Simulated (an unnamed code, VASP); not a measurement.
## One calculation of PdPt2S6, two programs

INCAR

```
SYSTEM = PdPt2S6
PREC     = Accurate       ! precision mode
ENCUT    = 500            ! plane-wave cutoff, eV
EDIFF    = 1E-6           ! SCF threshold, eV
ISMEAR   = 0              ! smearing method
SIGMA    = 0.02           ! smearing width, eV
LREAL    = .FALSE.        ! projectors in reciprocal space
LASPH    = .TRUE.         ! aspherical terms in the spheres
NELM     = 120            ! most SCF steps
ALGO     = Normal         ! electronic algorithm
ISIF     = 2              ! what is computed and relaxed
LWAVE    = .FALSE.        ! write WAVECAR
LCHARG   = .FALSE.        ! write CHGCAR
GGA      = PE             ! functional
NBANDS   = 43             ! bands
GGA_COMPAT= .FALSE.
```

KPOINTS

```
Automatic mesh
0
G
  12 12 2
  0 0 0
```

The input POSCAR:

```
PdPt2S6
1.0
    3.5712623142      0.0000000289      0.0000000000
   -1.7856311821      3.0928038733      0.0000000000
    0.0000000000      0.0000000000     18.9619127000
Pd Pt S
1 2 6
Direct
    0.0000000000      0.0000000000      0.0000000000
    0.0000000000      0.0000000000      0.3322920000
    0.0000000000      0.0000000000      0.6677080000
    0.3333333333      0.6666666667      0.0648730000
    0.3333333333      0.6666666667      0.3971820000
    0.3333333333      0.6666666667      0.7325910000
    0.6666666667      0.3333333333      0.2674090000
    0.6666666667      0.3333333333      0.6028180000
    0.6666666667      0.3333333333      0.9351270000
```

Input for the unnamed code:

```yaml
crystal:
  lattice:
    - [3.5712623142, 2.89e-08, 0.0]
    - [-1.7856311821, 3.0928038733, 0.0]
    - [0.0, 0.0, 18.9619127]
  atoms:
    - { symbol: Pd, position: [0.0, 0.0, 0.0] }
    - { symbol: Pt, position: [0.0, 0.0, 0.332292] }
    - { symbol: Pt, position: [0.0, 0.0, 0.667708] }
    - { symbol: S, position: [0.3333333333, 0.6666666667, 0.064873] }
    - { symbol: S, position: [0.3333333333, 0.6666666667, 0.397182] }
    - { symbol: S, position: [0.3333333333, 0.6666666667, 0.732591] }
    - { symbol: S, position: [0.6666666667, 0.3333333333, 0.267409] }
    - { symbol: S, position: [0.6666666667, 0.3333333333, 0.602818] }
    - { symbol: S, position: [0.6666666667, 0.3333333333, 0.935127] }
basis:
  ecutwfc: 420
  xc_grid: 2
kpoints:
  mp_grid: { grid: [12, 12, 2] }
hamiltonian:
  xc: pbe
scf:
  occupations: { method: gaussian, width: 0.02 }
  lower_state_search: standard
  n_extra_bands: 1
output:
  forces: true
  eigenvalues: true
  stress: true
```

Alike in both runs: task single point; functional PBE; k mesh 12 × 12 × 2; occupations gaussian, width 0.02 eV; no spin polarisation.

|  | VASP | unnamed code |
| --- | --- | --- |
| version | VASP 6.6.1 | unnamed code |
| potentials or method | VASP PAW PBE potentials, release 64 (Pd, Pt, S) | scalar-relativistic, plane waves, PAW |
| plane-wave cutoff (eV) | 500 | 420 |
| valence electrons in the cell | 66 | 90 |

|  | VASP | unnamed code | unnamed code less VASP |
| --- | --- | --- | --- |
| gap on the k mesh at the Fermi level (eV) | 1.05 | 1.06 | +0.003 |
| pressure (GPa) | -0.3 | 0.0 | +0.33 |
| traceless stress, the component that is largest in VASP (GPa) | 0.11 | 0.03 | -0.082 |
| rms of the force components (eV/Å) | 0.016 | 0.000 | -0.0157 |

Atom by atom the forces differ by 0.016 eV/Å (rms over components). With one functional, cell and mesh, what is left measures potentials, basis and numerics. VASP's potentials hold 66 valence electrons a cell and the unnamed code's 90, so a difference there can come from the potentials and not from the codes.

Spin-orbit coupling is off throughout.

Time and hardware:

|  | unnamed code | VASP |
| --- | --- | --- |
| wall time | 4.5 s | not given |
| run on | 4 threads | 1 core |
| processor | Intel Xeon Platinum 8488C (Sapphire Rapids) | virtual AMD Turin |
| launch command | `dft run input.yaml --threads 4 --pin off --max-ram 8192MiB --backend cpu --events-out ev --progress --plain --runs-dir out` | `mpirun -np 1 vasp_std > vasp.out` |

Each run was timed once on a shared host, so it is rough. A run may also have computed things that aren't shown. The unnamed code was a development build. These times show the scale of the cost.
